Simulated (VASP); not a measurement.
ZnO2, 12 atoms in the cell. It takes space group R-3 (No. 148, trigonal). The conventional cell has a = 6.410 Å, b = 6.410 Å, c = 9.417 Å, α = 90.00°, β = 90.00°, γ = 120.00°. Zn (site symmetry -1) has 6 O at 2.00 to 2.20 Å within 2.6 Å. Within 3.0 Å of Zn (site symmetry -3) lie 12 O at 2.08 to 2.91 Å. O (site symmetry 1) has 1 O at 1.41 Å within 1.9 Å. O (site symmetry 3) has 1 O at 1.65 Å and 3 Zn at 2.00 Å within 2.2 Å. 

```yaml
Program: VASP 6.6.1
Task: single point
Functional: PBEsol
Potentials_or_basis: VASP PAW PBE potentials, release 64 (Zn, O)
Cutoff: 600 eV
k_mesh: 6 × 6 × 6
Occupations: gaussian, width 0.05 eV
Spin: no spin polarisation
Dipole_correction: no
Further_INCAR_settings: ALGO = Normal; EDIFF = 1e-06; NBANDS = 60
```

Potentials or basis: VASP PAW PBE potentials, release 64 (Zn, O).

Launch:

```console
$ cat potpaw_PBE.64/Zn/POTCAR potpaw_PBE.64/O/POTCAR > POTCAR
$ mpirun -np 1 vasp_std > vasp.out
```

Hardware: 1 thread of Oxide Virtual Turin-like Processor, on a shared host.

Estimate the wall time of this run.

Run time: 6.6 min on 1 thread of Oxide Virtual Turin-like Processor, on a shared host, peak memory 0.35 GiB. Counts: scf iterations 16, k points 40.
